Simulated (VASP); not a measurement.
ZnF2, 6 atoms in the cell. The cell holds a sheet with vacuum, 6 atoms: a = 5.149 Å, b = 5.149 Å, c = 43.653 Å, α = 90.00°, β = 90.00°, γ = 120.00°. 

* Program: VASP 6.6.1
* Task: single point
* Functional: PBE
* Dispersion: D3(BJ)
* Potentials or basis: VASP PAW PBE potentials, release 64 (Zn, F)
* Cutoff: 520 eV
* k mesh: 6 × 6 × 1
* Occupations: gaussian, width 0.1 eV
* Spin: no spin polarisation
* Dipole correction: yes
* Further INCAR settings: ALGO = Normal; EDIFF = 1e-06; NBANDS = 35; NELMDL = -8

Potentials or basis: VASP PAW PBE potentials, release 64 (Zn, F).

Run with:

```console
$ cat potpaw_PBE.64/Zn/POTCAR potpaw_PBE.64/F/POTCAR > POTCAR
$ mpirun -np 1 vasp_std > vasp.out
```

Hardware: 1 thread of Intel Xeon 8259CL, on a shared host.

**Question.** How long does it take, and how much memory?

**Answer.** Run time: 25 min on 1 thread of Intel Xeon 8259CL, on a shared host, peak memory 1.1 GiB. Counts: scf iterations 30, k points 7.
